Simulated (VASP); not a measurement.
# Sr3Ca (Pm-3m) in VASP: a series of runs

Runs on Sr3Ca. Level: LDA. Tasks: single point.

Everything below comes from runs of VASP 6.6.1. Logs are shortened: lines on timing, memory, paths and dates and some standing lists are left out, and cuts for length are marked.

## Step 1: The cell of the first run

It takes space group Pm-3m (No. 221, cubic). Conventional cell: a = 5.690 Å, b = 5.690 Å, c = 5.690 Å, α = 90.00°, β = 90.00°, γ = 90.00°. Ca (site symmetry m-3m) has 12 Sr at 4.02 Å within 5.3 Å. Within 5.3 Å of Sr (site symmetry 4/mmm) lie 4 Ca at 4.02 Å and 8 Sr at 4.02 Å.

## Step 2: Single point, LDA

INCAR reads:

```
SYSTEM = Sr3Ca
ALGO = Normal
EDIFF = 1E-6
ENCUT = 500
GGA_COMPAT = .FALSE.
ISIF = 2
ISMEAR = -1
LASPH = .TRUE.
LCHARG = .TRUE.
LELF = .TRUE.
LREAL = .FALSE.
LVHAR = .TRUE.
LWAVE = .FALSE.
NBANDS = 28
NELM = 120
PREC = Accurate
SIGMA = 0.1
```

KPOINTS reads:

```
k-points
0
G
  7 7 7
  0 0 0
```

POSCAR reads:

```
Sr3Ca
1.0
    5.6895428555      0.0000000000      0.0000000000
    0.0000000000      5.6895428555      0.0000000000
    0.0000000000      0.0000000000      5.6895428555
Ca Sr
1 3
Direct
    0.0000000000      0.0000000000      0.0000000000
    0.0000000000      0.5000000000      0.5000000000
    0.5000000000      0.0000000000      0.5000000000
    0.5000000000      0.5000000000      0.0000000000
```

Potentials or basis: VASP PAW LDA potentials, release 64 (Ca_sv, Sr_sv).

Launch:

```
$ cat potpaw_LDA.64/Ca_sv/POTCAR potpaw_LDA.64/Sr_sv/POTCAR > POTCAR
$ mpirun -np 1 vasp_std > vasp.out
```

OUTCAR:

```text
SYSTEM = Sr3Ca
   EDIFF = 1E-6
   ENCUT = 500
   ISIF = 2
   ISMEAR = -1
   LASPH = .TRUE.
   LREAL = .FALSE.
   NELM = 120
   PREC = Accurate

 ion  position               nearest neighbor table
   1  0.000  0.000  0.000-   2 4.02   3 4.02   4 4.02   2 4.02   3 4.02   2 4.02   4 4.02   2 4.02
                             3 4.02   4 4.02   3 4.02   4 4.02
   2  0.000  0.500  0.500-   1 4.02   3 4.02   4 4.02   1 4.02   4 4.02   1 4.02   3 4.02   1 4.02
                             3 4.02   4 4.02   4 4.02   3 4.02
   3  0.500  0.000  0.500-   1 4.02   2 4.02   4 4.02   1 4.02   4 4.02   2 4.02   4 4.02   4 4.02
                             1 4.02   2 4.02   1 4.02   2 4.02
   4  0.500  0.500  0.000-   1 4.02   2 4.02   3 4.02   2 4.02   3 4.02   1 4.02   3 4.02   3 4.02
                             1 4.02   2 4.02   2 4.02   1 4.02

  LATTYP: Found a simple cubic cell.
 ALAT       =     5.6895428555

  Lattice vectors:

 A1 = (   5.6895428555,   0.0000000000,   0.0000000000)
 A2 = (   0.0000000000,   5.6895428555,   0.0000000000)
 A3 = (   0.0000000000,   0.0000000000,   5.6895428555)

Analysis of symmetry for initial positions (statically):
=====================================================================
 Subroutine PRICEL returns:
 Original cell was already a primitive cell.

 Routine SETGRP: Setting up the symmetry group for a
 simple cubic supercell.

 Subroutine GETGRP returns: Found 48 space group operations
 (whereof 48 operations were pure point group operations)
 out of a pool of 48 trial point group operations.

The static configuration has the point symmetry O_h .

Analysis of symmetry for dynamics (positions and initial velocities):
=====================================================================
 Subroutine PRICEL returns:
 Original cell was already a primitive cell.

 Routine SETGRP: Setting up the symmetry group for a
 simple cubic supercell.

 Subroutine GETGRP returns: Found 48 space group operations
 (whereof 48 operations were pure point group operations)
 out of a pool of 48 trial point group operations.

The dynamic configuration has the point symmetry O_h .

 Subroutine INISYM returns: Found 48 space group operations
 (whereof 48 operations are pure point group operations),
 and found     1 'primitive' translations

----------------------------------------------------------------------------------------

                                     Primitive cell

  volume of cell :     184.1756

  direct lattice vectors                    reciprocal lattice vectors
     5.689542856  0.000000000  0.000000000     0.175761045  0.000000000  0.000000000
     0.000000000  5.689542856  0.000000000     0.000000000  0.175761045  0.000000000
     0.000000000  0.000000000  5.689542856     0.000000000  0.000000000  0.175761045

  length of vectors
     5.689542856  5.689542856  5.689542856     0.175761045  0.175761045  0.175761045

  position of ions in fractional coordinates (direct lattice)
     0.000000000  0.000000000  0.000000000
     0.000000000  0.500000000  0.500000000
     0.500000000  0.000000000  0.500000000
     0.500000000  0.500000000  0.000000000

  ion indices of the primitive-cell ions
   primitive index   ion index
                 1           1
                 2           2
                 3           3
                 4           4

----------------------------------------------------------------------------------------

 KPOINTS: k-points

Automatic generation of k-mesh.
 Grid dimensions read from file:
 generate k-points for:    7    7    7

 Generating k-lattice:

  Cartesian coordinates                     Fractional coordinates (reciprocal lattice)
     0.025108721  0.000000000  0.000000000     0.142857143  0.000000000  0.000000000
     0.000000000  0.025108721  0.000000000     0.000000000  0.142857143  0.000000000
     0.000000000  0.000000000  0.025108721     0.000000000  0.000000000  0.142857143

  Length of vectors
     0.025108721  0.025108721  0.025108721

  Shift w.r.t. Gamma in fractional coordinates (k-lattice)
     0.000000000  0.000000000  0.000000000

 Subroutine IBZKPT returns following result:
 ===========================================

 Found     20 irreducible k-points:

 Following reciprocal coordinates:
            Coordinates               Weight
  0.000000  0.000000  0.000000      1.000000
  0.142857  0.000000  0.000000      6.000000
  0.285714  0.000000  0.000000      6.000000
  0.428571  0.000000  0.000000      6.000000
  0.142857  0.142857  0.000000     12.000000
  0.285714  0.142857  0.000000     24.000000
[... 12 lines left out ...]
  0.428571  0.428571  0.285714     24.000000
  0.428571  0.428571  0.428571      8.000000
   k-points           NKPTS =     20   k-points in BZ     NKDIM =     20   number of bands    NBANDS=     28
   number of dos      NEDOS =    301   number of ions     NIONS =      4
   total plane-waves  NPLWV =  74088
   dimension x,y,z NGX =    42 NGY =   42 NGZ =   42
   dimension x,y,z NGXF=    84 NGYF=   84 NGZF=   84
   ions per type =               1   3
   NGX,Y,Z   is equivalent  to a cutoff of  12.27, 12.27, 12.27 a.u.
   NGXF,Y,Z  is equivalent  to a cutoff of  24.54, 24.54, 24.54 a.u.
 SYSTEM =  Sr3Ca
   PREC   = accura    normal or accurate (medium, high low for compatibility)
   ISTART =      0    job   : 0-new  1-cont  2-samecut
   ICHARG =      2    charge: 1-file 2-atom 10-const
   ISPIN  =      1    spin polarized calculation?
   LNONCOLLINEAR =      F non collinear calculations
   LSORBIT =      F    spin-orbit coupling
   LASPH  =      T    aspherical Exc in radial PAW
   ENCUT  =  500.0 eV  36.75 Ry    6.06 a.u.  10.37 10.37 10.37*2*pi/ulx,y,z
   NELM   =    120;   NELMIN=  2; NELMDL= -5     # of ELM steps
   EDIFF  = 0.1E-05   stopping-criterion for ELM
   LREAL  =      F    real-space projection
   EDIFFG = 0.1E-04   stopping-criterion for IOM
   NSW    =      0    number of steps for IOM
   IBRION =     -1    ionic relax: 0-MD 1-quasi-New 2-CG
   NFREE  =      0    steps in history (QN), initial steepest desc. (CG)
   ISIF   =      2    stress and relaxation
   ISYM   =      2    0-nonsym 1-usesym 2-fastsym
   POTIM  = 0.5000    time-step for ionic-motion
   TEBEG  =    0.0;   TEEND  =   0.0 temperature during run
   PSTRESS=    0.0 pullay stress
   NELECT =      40.0000    total number of electrons
   NUPDOWN=      -1.0000    fix difference up-down
   EMIN   =  10.00;   EMAX   =-10.00  energy-range for DOS
   EFERMI =   0.00;   METHOD = LEGACY
   ISMEAR =    -1;   SIGMA  =   0.10  broadening in eV -4-tet -1-fermi 0-gaus
   EFERMI_NEDOS =   21; number of points for ismear=-14 and -15
   IALGO  =     38    algorithm
   IMIX   =      4    mixing-type and parameters
     AMIX     =   0.40;   BMIX     =  1.00
     AMIX_MAG =   1.60;   BMIX_MAG =  1.00
  volume/ion in A,a.u.               =      46.04       310.72
  Fermi-wavevector in a.u.,A,eV,Ry     =   0.984051  1.859586 13.175279  0.968356
  Thomas-Fermi vector in A             =   2.115254
   LORBIT       =      0    0 simple, 1 ext, 2 COOP (PROOUT), +10 PAW based schemes
   GGA     = CA    functional components
   LHFCALC =     F    Hartree Fock is set to
   AEXX    =    0.0000 exact exchange contribution
   IVDW    =     0    specifies the selected vdW correction
   LEPSILON=     F    determine dielectric tensor
   LRPA    =     F    only Hartree local field effects (RPA)
 non-spin polarized calculation
  energy-cutoff  :      500.00
  volume of cell :      184.18
 maximum number of plane-waves:      4701
 NGX is ok and might be reduce to    42

 number of electron      40.0000002 magnetization

 Free energy of the ion-electron system (eV)
  ---------------------------------------------------
  ext. energy  EPLUGINS =         0.00000000
  ---------------------------------------------------
  free energy    TOTEN  =        -7.92700015 eV

  energy without entropy =       -7.76718039  energy(sigma->0) =       -7.84709027

 E-fermi :   1.9128     XC(G=0):  -8.0233

 val. band max:        1.9065056027   @ k =   0.4286   0.1429   0.1429
 cond. band min:       1.9325043940   @ k =   0.4286   0.1429   0.0000
 fundamental gap:      0.0259987914
 Fermi energy:         1.9127910560

 k-point     1 :       0.0000    0.0000    0.0000
  band No.  band energies     occupation
      1     -39.7486      2.00000
      2     -34.2120      2.00000
      3     -34.1794      2.00000
      4     -34.1794      2.00000
      5     -21.0362      2.00000
      6     -21.0362      2.00000
[... 20 lines left out ...]
     27       4.2297      0.00000
     28       4.2297      0.00000

 k-point     2 :       0.1429    0.0000    0.0000
  band No.  band energies     occupation
      1     -39.7486      2.00000
      2     -34.2106      2.00000
      3     -34.1808      2.00000
      4     -34.1794      2.00000
      5     -21.0362      2.00000
      6     -21.0361      2.00000
[... 20 lines left out ...]
     27       4.0728      0.00000
     28       4.2887      0.00000

 k-point     3 :       0.2857    0.0000    0.0000
  band No.  band energies     occupation
      1     -39.7486      2.00000
      2     -34.2067      2.00000
      3     -34.1847      2.00000
      4     -34.1793      2.00000
      5     -21.0363      2.00000
      6     -21.0360      2.00000
[... 20 lines left out ...]
     27       3.6784      0.00000
     28       4.4657      0.00000

 k-point     4 :       0.4286    0.0000    0.0000
  band No.  band energies     occupation
      1     -39.7486      2.00000
      2     -34.2021      2.00000
      3     -34.1892      2.00000
      4     -34.1793      2.00000
      5     -21.0364      2.00000
      6     -21.0359      2.00000
[... 454 lines left out ...]
     27       3.7287      0.00000
     28       4.1585      0.00000

 k-point    19 :       0.4286    0.4286    0.2857
  band No.  band energies     occupation
      1     -39.7486      2.00000
      2     -34.1926      2.00000
      3     -34.1896      2.00000
      4     -34.1882      2.00000
      5     -21.0370      2.00000
      6     -21.0369      2.00000
[... 20 lines left out ...]
     27       3.7996      0.00000
     28       4.0631      0.00000

 k-point    20 :       0.4286    0.4286    0.4286
  band No.  band energies     occupation
      1     -39.7486      2.00000
      2     -34.1912      2.00000
      3     -34.1896      2.00000
      4     -34.1896      2.00000
      5     -21.0371      2.00000
      6     -21.0371      2.00000
[... 20 lines left out ...]
     27       3.9444      0.00000
     28       4.1096      0.00000

------------------------ aborting loop because EDIFF is reached ----------------------------------------

  FORCE on cell =-STRESS in cart. coord.  units (eV):
  Direction    XX          YY          ZZ          XY          YZ          ZX
  --------------------------------------------------------------------------------------
  -------------------------------------------------------------------------------------
  Total       -0.0272672     -0.0272672     -0.0272672     -0.0000000     -0.0000000     -0.0000000
  in kB       -0.2372020     -0.2372020     -0.2372020     -0.0000000     -0.0000000     -0.0000000
  external PRESSURE =      -0.2372020 kB  Pullay stress =       0.0000000 kB

 VOLUME and BASIS-vectors are now :
 -----------------------------------------------------------------------------
  energy-cutoff  :      500.00
  volume of cell :      184.18
      direct lattice vectors                 reciprocal lattice vectors
     5.689542856  0.000000000  0.000000000     0.175761045  0.000000000  0.000000000
     0.000000000  5.689542856  0.000000000     0.000000000  0.175761045  0.000000000
     0.000000000  0.000000000  5.689542856     0.000000000  0.000000000  0.175761045

 POSITION                                       TOTAL-FORCE (eV/Angst)
 -----------------------------------------------------------------------------------
      0.00000      0.00000      0.00000         0.000000      0.000000      0.000000
      0.00000      2.84477      2.84477         0.000000      0.000000      0.000000
      2.84477      0.00000      2.84477         0.000000      0.000000      0.000000
      2.84477      2.84477      0.00000         0.000000      0.000000      0.000000
 -----------------------------------------------------------------------------------
    total drift:                                0.000000     -0.000000     -0.000000

  FREE ENERGIE OF THE ION-ELECTRON SYSTEM (eV)
  ---------------------------------------------------
  free  energy   TOTEN  =        -7.9270001508 eV

  energy  without entropy=       -7.7671803864  energy(sigma->0) =       -7.84709027
```

Wall time 1.7 min (1 thread of Intel Xeon (Emerald Rapids), shared host); peak memory 0.26 GiB.

What came out:

| Quantity | Value |
| --- | --- |
| Free energy | -7.9270 eV |
| Pressure | 0.0 GPa |
| Band gap on the k mesh | zero (filled and empty bands touch) |

## Step 3: Single point, LDA

INCAR reads:

```
  PREC = Accurate
  ENCUT = 500
  EDIFF = 1E-6
  ISMEAR = -1
  SIGMA = 0.1
  LREAL = F
  LASPH = T
  NELM = 120
  ALGO = Normal
  ISIF = 2
  LWAVE = F
  LCHARG = T
  GGA = CA
  LELF = T
  LVHAR = T
  NBANDS = 28
  GGA_COMPAT = F
```

KPOINTS reads:

```
Automatic mesh
0
Gamma
  7 7 7
```

POSCAR is that of step 2.

Potentials or basis: VASP PAW LDA potentials, release 64 (Ca_sv, Sr_sv).

Launch:

```
$ cat potpaw_LDA.64/Ca_sv/POTCAR potpaw_LDA.64/Sr_sv/POTCAR > POTCAR
$ mpirun -np 1 vasp_std > vasp.out
```

Wall time 96 s (1 thread of Intel Xeon (Emerald Rapids), shared host); peak memory 0.26 GiB.

Results (log left out):

* Free energy: -7.9270 eV
* Pressure: 0.0 GPa
* Band gap on the k mesh: zero (filled and empty bands touch)

Levels at points of the mesh, in eV from the Fermi level:
```csv
k point,band 18,band 19,band 20,band 21,band 22,band 23
"(0.00, 0.00, 0.00)",-0.93,-0.67,-0.67,0.24,0.24,0.24
```

The gap in the log of VASP goes by the Fermi energy; the results here count the filled bands.